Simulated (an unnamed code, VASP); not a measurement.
## Li: VASP beside the unnamed code

INCAR

```
ALGO = Fast
EDIFF = 1E-7
EDIFFG = -0.01
ENCUT = 600
GGA = PS
IBRION = 2
ISIF = 3
ISMEAR = 0
LASPH = True
LCHARG = False
LREAL = False
LWAVE = False
NELM = 60
NSW = 80
PREC = Accurate
SIGMA = 0.1
```

KPOINTS

```
k-points
0
Gamma
  16 16 16
```

The input POSCAR:

```
Li
1.0
   -1.9115670474      1.9115670474      1.9115670474
    1.9115670474     -1.9115670474      1.9115670474
    1.9115670474      1.9115670474     -1.9115670474
Li
1
Direct
    0.0000000000      0.0000000000      0.0000000000
```

Input for the unnamed code:

```yaml
crystal:
  lattice:
    - [-1.9115670474, 1.9115670474, 1.9115670474]
    - [1.9115670474, -1.9115670474, 1.9115670474]
    - [1.9115670474, 1.9115670474, -1.9115670474]
  atoms:
    - { symbol: Li, position: [0.0, 0.0, 0.0] }
basis:
  ecutwfc: 420
kpoints:
  mp_grid: { grid: [16, 16, 16] }
hamiltonian:
  xc: pbesol
scf:
  occupations: { method: gaussian, width: 0.1 }
output:
  forces: true
  stress: true
  eigenvalues: true
relax:
  adjacent_minimum: "off"
  f_tol: 0.01
  max_steps: 60
  cell: { stress_tol: 0.1 }
```

Alike in both runs: task relaxation of cell and atoms; functional PBEsol; k mesh 16 × 16 × 16; occupations gaussian, width 0.1 eV; no spin polarisation.

```csv
,VASP,unnamed code
version,VASP 6.6.1,unnamed code
potentials or method,"VASP PAW PBE potentials, release 64 (Li_sv), cutoff 600 eV","scalar-relativistic, plane waves, PAW"
valence electrons in the cell,3,3
```

The unnamed code gave:

* gap on the k mesh at the Fermi level, each at its own relaxed structure (eV): none
* relaxed volume (Å³/atom): 20.19
* relaxed length of the cell vector where the two differ most in proportion (Å): 2.971

**Question.** What did VASP give for the same quantities?

**Answer.** gap on the k mesh at the Fermi level, each at its own relaxed structure (eV): none; relaxed volume (Å³/atom): 20.06; relaxed length of the cell vector where the two differ most in proportion (Å): 2.965.

VASP's potentials were made for PBE, not for PBEsol. A gap of «none» marks a metal or a gap that the smearing closes.

Noted on VASP's run: the cutoff is under 1.25 times that of the potentials, so the pressure is a little rough; the volume moved by over 15 %.

Run times:

- unnamed code: 9.4 s of wall time on 1 thread of an Intel Xeon Platinum 8259CL (Skylake/Cascade Lake), started by `dft run input.yaml --threads 1 --pin off --max-ram 2560MiB --backend cpu --events-out ev --progress --plain --runs-dir out`.

Each time is that of a single run on a host shared with other jobs, which can slow it. The unnamed code's time covers its whole relaxation, of 6 steps. The unnamed code was a development build.
